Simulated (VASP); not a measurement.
NaI: G0W0 quasiparticle levels with PBE

The system is NaI.

```xyz
2
Lattice="0.0000 3.2296 3.2296 3.2296 0.0000 3.2296 3.2296 3.2296 0.0000" Properties=species:S:1:pos:R:3 pbc="T T T"
Na    0.0000    0.0000    0.0000
I     3.2296    3.2296    3.2296
```

| Item | Value |
| --- | --- |
| Program | VASP 6.6.1 |
| Task | G0W0 quasiparticle levels |
| Functional | PBE |
| Potentials or basis | VASP PAW PBE potentials, release 64 (Na_sv_GW, I_GW) |
| Cutoff | 500 eV |
| k mesh | 4 × 4 × 4 |
| Occupations | gaussian, width 0.01 eV |
| Spin | no spin polarisation |
| Dipole correction | no |
| GW scheme | G0W0 |
| GW iterations | 1 |
| Cutoff of the response function | 150 |
| Frequency points | 48 |
| Empty bands | 89 |
| Further INCAR settings | ALGO = EVGW0; EDIFF = 1e-08; NBANDS = 97 |

```json
{
 "Quasiparticle gap": "5.72 eV",
 "Least direct quasiparticle gap": "5.72 eV",
 "Band gap of the starting levels on the mesh": "3.65 eV",
 "Least direct gap of the starting levels on the mesh": "3.65 eV"
}
```

It took 3.3 min on 1 thread of AMD EPYC 9R45 96-Core Processor (Zen 5), on a shared host, peak memory 0.77 GiB.

Caveat: the k points lie up to 0.42 Å⁻¹ apart; bands, screening cutoff and mesh are small and nothing is extrapolated, so the quasiparticle values aren't converged; spin-orbit coupling is left out, which moves the levels of the heavy elements.
